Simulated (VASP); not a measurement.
# SiSn7O15 (a cell with a defect) in VASP: single point with PBE

Aim: the single point of SiSn7O15 (a cell with a defect) with PBE.

Everything below comes from runs of VASP 6.6.1. Logs are shortened: lines on timing, memory, paths and dates and some standing lists are left out, and cuts for length are marked.

**1. The cell of the first run**

The cell holds a defect, 23 atoms: a = 6.827 Å, b = 6.827 Å, c = 6.476 Å, α = 90.00°, β = 90.00°, γ = 90.00°.

**2. Single point, PBE**

Input file INCAR:

```
ALGO = Normal
EDIFF = 1E-6
ENCUT = 520
GGA = PE
GGA_COMPAT = False
ISIF = 2
ISMEAR = -1
LASPH = True
LCHARG = True
LELF = True
LREAL = False
LVHAR = True
LWAVE = False
NBANDS = 113
NELM = 120
PREC = Accurate
SIGMA = 0.01
```

Input file KPOINTS:

```
Automatic mesh
0
Gamma
  1 1 1
  0.25 0.25 0.25
```

Input file POSCAR:

```
SiSn7O15
1.0
    4.8274600300      4.8274600300      0.0000000000
   -4.8274600300      4.8274600300      0.0000000000
    0.0000000000      0.0000000000      6.4759066800
Sn O Si
7 15 1
Direct
    0.0085245657      0.5082826134      0.2365182322
    0.5032417638     -0.0053664867      0.2571195174
    0.0031233816     -0.0072220173      0.0000682530
    0.5077359491      0.4955579094     -0.0004541449
    0.0120656618      0.5079693016      0.7630933002
    0.5014702317     -0.0037834596      0.7425326271
    0.0014351232      0.0234309553      0.5000089038
   -0.0045338542      0.8102300124      0.2575030930
    0.4960862410      0.3224881180      0.2929597497
    0.0128674292      0.1964132264      0.2344843857
    0.5082828205      0.6715883674      0.2972147523
    0.3151796163     -0.0151479245     -0.0000874009
    0.8077135752      0.5078579594     -0.0023715598
    0.2103898310      0.5219163876      0.0028309549
    0.6909478233     -0.0018682703     -0.0001916334
    0.0008745800      0.8101769824      0.7408405088
    0.4975558544      0.3207338829      0.7062240434
    0.0151699858      0.1969972810      0.7665294213
    0.5111849678      0.6699616320      0.7034571721
    0.3043130323     -0.0032725284      0.4982559446
   -0.1154472531      0.4501180717      0.5007107360
    0.6998936250      0.0071286970      0.5011915953
    0.5206914163      0.4950918258      0.5001449465
```

Potentials or basis: VASP PAW PBE potentials, release 64 (Sn_d, O, Si).

The run is started by

```bash
$ cat potpaw_PBE.64/Sn_d/POTCAR potpaw_PBE.64/O/POTCAR potpaw_PBE.64/Si/POTCAR > POTCAR
$ mpirun -np 1 vasp_std > vasp.out
```

OUTCAR:

```text
EDIFF = 1E-6
   ENCUT = 520
   GGA = PE
   ISIF = 2
   ISMEAR = -1
   LASPH = True
   LREAL = False
   NELM = 120
   PREC = Accurate

 ion  position               nearest neighbor table
   1  0.009  0.508  0.237-  21 1.95  14 2.05  13 2.07   8 2.07  10 2.13   5 3.07   5 3.41   3 3.65
                             7 3.72   4 3.74   4 3.75
   2  0.503  0.995  0.257-  20 2.07  22 2.08  15 2.10  12 2.10  11 2.22   9 2.25   6 3.14   6 3.33
                             7 3.75
   3  0.003  0.993  0.000-  18 2.06  10 2.06   8 2.08  16 2.09  12 2.13  15 2.13   7 3.24   7 3.25
                             1 3.65   5 3.65
   4  0.508  0.496  1.000-  14 2.04  13 2.05   9 2.24  17 2.24  19 2.26  11 2.27  23 3.24  23 3.24
                             5 3.72   1 3.74   1 3.75
   5  0.012  0.508  0.763-  21 1.95  14 2.06  13 2.06  16 2.07  18 2.12   1 3.07   1 3.41   3 3.65
                             4 3.72   7 3.72
   6  0.501  0.996  0.743-  22 2.07  20 2.08  12 2.10  15 2.11  17 2.23  19 2.24   2 3.14   2 3.33

   7  0.001  0.023  0.500-  22 2.06  20 2.08  10 2.09  18 2.10  16 2.13   8 2.14   3 3.24   3 3.25
                             5 3.72   1 3.72   2 3.75
   8  0.995  0.810  0.258-   1 2.07   3 2.08   7 2.14
   9  0.496  0.322  0.293-  23 1.79   4 2.24   2 2.25
  10  0.013  0.196  0.234-   3 2.06   7 2.09   1 2.13
  11  0.508  0.672  0.297-  23 1.78   2 2.22   4 2.27
  12  0.315  0.985  1.000-   6 2.10   2 2.10   3 2.13
  13  0.808  0.508  0.998-   4 2.05   5 2.06   1 2.07
  14  0.210  0.522  0.003-   4 2.04   1 2.05   5 2.06
  15  0.691  0.998  1.000-   2 2.10   6 2.11   3 2.13
  16  0.001  0.810  0.741-   5 2.07   3 2.09   7 2.13
  17  0.498  0.321  0.706-  23 1.80   6 2.23   4 2.24
  18  0.015  0.197  0.767-   3 2.06   7 2.10   5 2.12
  19  0.511  0.670  0.703-  23 1.78   6 2.24   4 2.26
  20  0.304  0.997  0.498-   2 2.07   7 2.08   6 2.08
  21  0.885  0.450  0.501-   5 1.95   1 1.95  23 2.50
  22  0.700  0.007  0.501-   7 2.06   6 2.07   2 2.08
  23  0.521  0.495  0.500-  19 1.78  11 1.78   9 1.79  17 1.80  21 2.50   4 3.24   4 3.24

  LATTYP: Found a simple tetragonal cell.
 ALAT       =     6.8270594462
 C/A-ratio  =     0.9485645659

  Lattice vectors:

 A1 = (   4.8274600300,   4.8274600300,   0.0000000000)
 A2 = (  -4.8274600300,   4.8274600300,   0.0000000000)
 A3 = (   0.0000000000,   0.0000000000,   6.4759066800)

Analysis of symmetry for initial positions (statically):
=====================================================================
 Subroutine PRICEL returns:
 Original cell was already a primitive cell.

 Routine SETGRP: Setting up the symmetry group for a
 simple tetragonal supercell.

 Subroutine GETGRP returns: Found  1 space group operations
 (whereof  1 operations were pure point group operations)
 out of a pool of 16 trial point group operations.

The static configuration has the point symmetry C_1 .

Analysis of symmetry for dynamics (positions and initial velocities):
=====================================================================
 Subroutine PRICEL returns:
 Original cell was already a primitive cell.

 Routine SETGRP: Setting up the symmetry group for a
 simple tetragonal supercell.

 Subroutine GETGRP returns: Found  1 space group operations
 (whereof  1 operations were pure point group operations)
 out of a pool of 16 trial point group operations.

The dynamic configuration has the point symmetry C_1 .

 Subroutine INISYM returns: Found  1 space group operations
 (whereof  1 operations are pure point group operations),
 and found     1 'primitive' translations

----------------------------------------------------------------------------------------

                                     Primitive cell

  volume of cell :     301.8339

  direct lattice vectors                    reciprocal lattice vectors
     4.827460030  4.827460030  0.000000000     0.103574136  0.103574136  0.000000000
    -4.827460030  4.827460030  0.000000000    -0.103574136  0.103574136  0.000000000
     0.000000000  0.000000000  6.475906680     0.000000000  0.000000000  0.154418532

  length of vectors
     6.827059446  6.827059446  6.475906680     0.146475947  0.146475947  0.154418532

  position of ions in fractional coordinates (direct lattice)
     0.008524566  0.508282613  0.236518232
     0.503241764  0.994633513  0.257119517
     0.003123382  0.992777983  0.000068253
     0.507735949  0.495557909  0.999545855
     0.012065662  0.507969302  0.763093300
     0.501470232  0.996216540  0.742532627
[... 15 lines left out ...]
     0.699893625  0.007128697  0.501191595
     0.520691416  0.495091826  0.500144947

  ion indices of the primitive-cell ions
   primitive index   ion index
                 1           1
                 2           2
                 3           3
                 4           4
                 5           5
                 6           6
[... 15 lines left out ...]
                22          22
                23          23

----------------------------------------------------------------------------------------

 KPOINTS: Automatic mesh

Automatic generation of k-mesh.
 Grid dimensions read from file:
 generate k-points for:    1    1    1

 Generating k-lattice:

  Cartesian coordinates                     Fractional coordinates (reciprocal lattice)
     0.103574136  0.103574136  0.000000000     1.000000000  0.000000000  0.000000000
    -0.103574136  0.103574136  0.000000000     0.000000000  1.000000000  0.000000000
     0.000000000  0.000000000  0.154418532     0.000000000  0.000000000  1.000000000

  Length of vectors
     0.146475947  0.146475947  0.154418532

  Shift w.r.t. Gamma in fractional coordinates (k-lattice)
     0.250000000  0.250000000  0.250000000

 Subroutine IBZKPT returns following result:
 ===========================================

 Found      4 irreducible k-points:

 Following reciprocal coordinates:
            Coordinates               Weight
  0.250000  0.250000  0.250000      2.000000
 -0.250000  0.250000  0.250000      2.000000
 -0.250000 -0.250000  0.250000      2.000000
  0.250000 -0.250000  0.250000      2.000000
   k-points           NKPTS =      4   k-points in BZ     NKDIM =      4   number of bands    NBANDS=    113
   number of dos      NEDOS =    301   number of ions     NIONS =     23
   total plane-waves  NPLWV = 139968
   dimension x,y,z NGX =    54 NGY =   54 NGZ =   48
   dimension x,y,z NGXF=   108 NGYF=  108 NGZF=   96
   ions per type =               7  15   1
   NGX,Y,Z   is equivalent  to a cutoff of  13.15, 13.15, 12.32 a.u.
   NGXF,Y,Z  is equivalent  to a cutoff of  26.30, 26.30, 24.64 a.u.
 SYSTEM =  unknown system
   PREC   = accura    normal or accurate (medium, high low for compatibility)
   ISTART =      0    job   : 0-new  1-cont  2-samecut
   ICHARG =      2    charge: 1-file 2-atom 10-const
   ISPIN  =      1    spin polarized calculation?
   LNONCOLLINEAR =      F non collinear calculations
   LSORBIT =      F    spin-orbit coupling
   LASPH  =      T    aspherical Exc in radial PAW
   ENCUT  =  520.0 eV  38.22 Ry    6.18 a.u.  12.69 12.69 12.04*2*pi/ulx,y,z
   NELM   =    120;   NELMIN=  2; NELMDL= -5     # of ELM steps
   EDIFF  = 0.1E-05   stopping-criterion for ELM
   LREAL  =      F    real-space projection
   EDIFFG = 0.1E-04   stopping-criterion for IOM
   NSW    =      0    number of steps for IOM
   IBRION =     -1    ionic relax: 0-MD 1-quasi-New 2-CG
   NFREE  =      0    steps in history (QN), initial steepest desc. (CG)
   ISIF   =      2    stress and relaxation
   ISYM   =      2    0-nonsym 1-usesym 2-fastsym
   POTIM  = 0.5000    time-step for ionic-motion
   TEBEG  =    0.0;   TEEND  =   0.0 temperature during run
   PSTRESS=    0.0 pullay stress
   NELECT =     192.0000    total number of electrons
   NUPDOWN=      -1.0000    fix difference up-down
   EMIN   =  10.00;   EMAX   =-10.00  energy-range for DOS
   EFERMI =   0.00;   METHOD = LEGACY
   ISMEAR =    -1;   SIGMA  =   0.01  broadening in eV -4-tet -1-fermi 0-gaus
   EFERMI_NEDOS =   21; number of points for ismear=-14 and -15
   IALGO  =     38    algorithm
   IMIX   =      4    mixing-type and parameters
     AMIX     =   0.40;   BMIX     =  1.00
     AMIX_MAG =   1.60;   BMIX_MAG =  1.00
  volume/ion in A,a.u.               =      13.12        88.56
  Fermi-wavevector in a.u.,A,eV,Ry     =   1.407946  2.660632 26.970982  1.982311
  Thomas-Fermi vector in A             =   2.530153
   LORBIT       =      0    0 simple, 1 ext, 2 COOP (PROOUT), +10 PAW based schemes
   GGA     = PE    functional components
   LHFCALC =     F    Hartree Fock is set to
   AEXX    =    0.0000 exact exchange contribution
   IVDW    =     0    specifies the selected vdW correction
   LEPSILON=     F    determine dielectric tensor
   LRPA    =     F    only Hartree local field effects (RPA)
 non-spin polarized calculation
  energy-cutoff  :      520.00
  volume of cell :      301.83
 maximum number of plane-waves:      8114
 NGX is ok and might be reduce to    50
   NGX = 25   NGY = 25   NGZ = 25

 number of electron     191.9999990 magnetization

 Free energy of the ion-electron system (eV)
  ---------------------------------------------------
  ext. energy  EPLUGINS =         0.00000000
  ---------------------------------------------------
  free energy    TOTEN  =      -141.65597822 eV

  energy without entropy =     -141.65597822  energy(sigma->0) =     -141.65597822

 E-fermi :   7.1571     XC(G=0): -10.6795

 val. band max:        6.8616388280   @ k =  -0.2500   0.2500   0.2500
 cond. band min:       8.0524980423   @ k =  -0.2500   0.2500   0.2500
 fundamental gap:      1.1908592143
 Fermi energy:         7.1570977986

 k-point     1 :       0.2500    0.2500    0.2500
  band No.  band energies     occupation
      1     -16.0965      2.00000
      2     -15.8212      2.00000
      3     -15.8050      2.00000
      4     -15.6846      2.00000
      5     -15.6207      2.00000
      6     -15.5236      2.00000
[... 100 lines left out ...]
    107      12.1223      0.00000
    108      12.3342      0.00000

 k-point     2 :      -0.2500    0.2500    0.2500
  band No.  band energies     occupation
      1     -16.0981      2.00000
      2     -15.8228      2.00000
      3     -15.8016      2.00000
      4     -15.6802      2.00000
      5     -15.6245      2.00000
      6     -15.5152      2.00000
[... 100 lines left out ...]
    107      12.1129      0.00000
    108      12.2716      0.00000

 k-point     3 :      -0.2500   -0.2500    0.2500
  band No.  band energies     occupation
      1     -16.0984      2.00000
      2     -15.8225      2.00000
      3     -15.7990      2.00000
      4     -15.6816      2.00000
      5     -15.6257      2.00000
      6     -15.5233      2.00000
[... 100 lines left out ...]
    107      12.1097      0.00000
    108      12.3271      0.00000

 k-point     4 :       0.2500   -0.2500    0.2500
  band No.  band energies     occupation
      1     -16.0961      2.00000
      2     -15.8218      2.00000
      3     -15.8070      2.00000
      4     -15.6834      2.00000
      5     -15.6224      2.00000
      6     -15.5147      2.00000
[... 100 lines left out ...]
    107      12.1146      0.00000
    108      12.2681      0.00000
 [bands above 108 left out]

------------------------ aborting loop because EDIFF is reached ----------------------------------------

  FORCE on cell =-STRESS in cart. coord.  units (eV):
  Direction    XX          YY          ZZ          XY          YZ          ZX
  --------------------------------------------------------------------------------------
  -------------------------------------------------------------------------------------
  Total        3.5865428      4.1993496      2.2212661      4.7733744     -0.0926151     -0.0125304
  in kB       19.0378826     22.2907490     11.7907984     25.3377552     -0.4916141     -0.0665130
  external PRESSURE =      17.7064767 kB  Pullay stress =       0.0000000 kB

 VOLUME and BASIS-vectors are now :
 -----------------------------------------------------------------------------
  energy-cutoff  :      520.00
  volume of cell :      301.83
      direct lattice vectors                 reciprocal lattice vectors
     4.827460030  4.827460030  0.000000000     0.103574136  0.103574136  0.000000000
    -4.827460030  4.827460030  0.000000000    -0.103574136  0.103574136  0.000000000
     0.000000000  0.000000000  6.475906680     0.000000000  0.000000000  0.154418532

 POSITION                                       TOTAL-FORCE (eV/Angst)
 -----------------------------------------------------------------------------------
     -2.41256      2.49487      1.53167         0.250763      0.021689      0.263907
     -2.37217      7.23093      1.66508         0.001512      0.050766      0.022318
     -4.77752      4.80767      0.00044         0.037507      0.041677     -0.050675
      0.05879      4.84336      6.47297         0.098939      0.155706      0.027317
     -2.39395      2.51045      4.94172         0.282971      0.140464     -0.237310
     -2.38837      7.23002      4.80857         0.066804      0.002009     -0.024282
[... 15 lines left out ...]
      3.34430      3.41312      3.24567         0.037035     -0.003000     -0.051406
      0.12358      4.90365      3.23889         0.335199      0.248191     -0.043649
 -----------------------------------------------------------------------------------
    total drift:                               -0.001216     -0.000361     -0.000093

  FREE ENERGIE OF THE ION-ELECTRON SYSTEM (eV)
  ---------------------------------------------------
  free  energy   TOTEN  =      -141.6559782190 eV

  energy  without entropy=     -141.6559782190  energy(sigma->0) =     -141.65597822
```

It took 4 min on 1 thread of Intel Xeon 8481C, shared host; peak memory 0.39 GiB.

What came out:

```
Free energy            : -141.6560 eV
Pressure               : 1.8 GPa
Largest force          : 2.632 eV/Å
Band gap on the k mesh : 1.19 eV
```

Forces on the atoms (eV/Å):
```
Sn   0.251  0.022  0.264
Sn   0.002  0.051  0.022
Sn   0.038  0.042 -0.051
Sn   0.099  0.156  0.027
Sn   0.283  0.140 -0.237
Sn   0.067  0.002 -0.024
Sn   0.131 -0.135  0.021
O    0.063  0.078  0.011
O    0.160  0.041 -0.068
O    0.061  0.180  0.121
O    0.118  0.088 -0.074
O    0.013  0.043  0.024
O    0.182  0.143  0.119
O    0.173  0.074 -0.114
O    0.010  0.069 -0.038
O   -0.004  0.061  0.088
O    0.018  0.039  0.127
O    0.124  0.110 -0.195
O   -0.048  0.078  0.060
O    0.031  0.001  0.078
O   -2.143 -1.526 -0.065
O    0.037 -0.003 -0.051
Si   0.335  0.248 -0.044
```

Stress tensor (GPa, compression positive):
```
 1.90  2.53 -0.01
 2.53  2.23 -0.05
-0.01 -0.05  1.18
```

Levels at points of the mesh, in eV from the valence-band top:
```tsv
k point	band 92	band 93	band 94	band 95	band 96	band 97	band 98	band 99	band 100	band 101
(0.25, 0.25, 0.25)	-2.53	-2.50	-2.42	-2.19	-0.03	1.23	1.47	2.03	2.43	2.59
```

Caveat: spin-orbit coupling is left out, which moves the levels of the heavy elements.
